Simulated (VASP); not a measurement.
Write the native input for VASP 6.6.1 that does the following.

* Task: single point
* Functional: LDA
* Potentials or basis: VASP PAW LDA potentials, release 64 (Zr_sv, O)
* Cutoff: 600 eV
* k mesh: 5 × 5 × 5
* Occupations: fermi-dirac, width 0.05 eV
* Spin: no spin polarisation
* Dipole correction: no
* Further INCAR settings: ALGO = Normal; EDIFF = 1e-06; NBANDS = 60

The structure of ZrO2 lies in POSCAR:

```
ZrO2
1.0
    5.1141439252      0.0000000000      0.0000000000
    0.0000000000      5.1673841829      0.0000000000
   -0.8420719561      0.0000000000      5.2198881698
Zr O
4 8
Direct
    0.2762000000      0.4603000000      0.7090000000
    0.7238000000      0.9603000000      0.7910000000
    0.7238000000      0.5397000000      0.2910000000
    0.2762000000      0.0397000000      0.2090000000
    0.0694000000      0.1685000000      0.8463000000
    0.9306000000      0.6685000000      0.6537000000
    0.9306000000      0.8315000000      0.1537000000
    0.0694000000      0.3315000000      0.3463000000
    0.4490000000      0.7441000000      0.9792000000
    0.5510000000      0.2441000000      0.5208000000
    0.5510000000      0.2559000000      0.0208000000
    0.4490000000      0.7559000000      0.4792000000
```

One way to write it, as run:

INCAR

```
SYSTEM = ZrO2
ALGO = Normal
EDIFF = 1E-6
ENCUT = 600
GGA = CA
GGA_COMPAT = .FALSE.
ISIF = 2
ISMEAR = -1
LASPH = .TRUE.
LCHARG = .TRUE.
LELF = .TRUE.
LREAL = .FALSE.
LVHAR = .TRUE.
LWAVE = .FALSE.
NBANDS = 60
NELM = 120
PREC = Accurate
SIGMA = 0.05
```

KPOINTS

```
k-points
0
G
  5 5 5
  0 0 0
```

Potentials or basis: VASP PAW LDA potentials, release 64 (Zr_sv, O).

The run is started by

```sh
$ cat potpaw_LDA.64/Zr_sv/POTCAR potpaw_LDA.64/O/POTCAR > POTCAR
$ mpirun -np 1 vasp_std > vasp.out
```

Results of the run:

```json
{
  "Pressure": "-1.7 GPa",
  "Largest force": "0.184 eV/Å",
  "Band gap on the k mesh": "3.64 eV, indirect (least direct gap 3.69 eV)"
}
```

Run time: 7.5 min on 1 thread of Intel Xeon 6975P-C, on a shared host, peak memory 0.4 GiB.
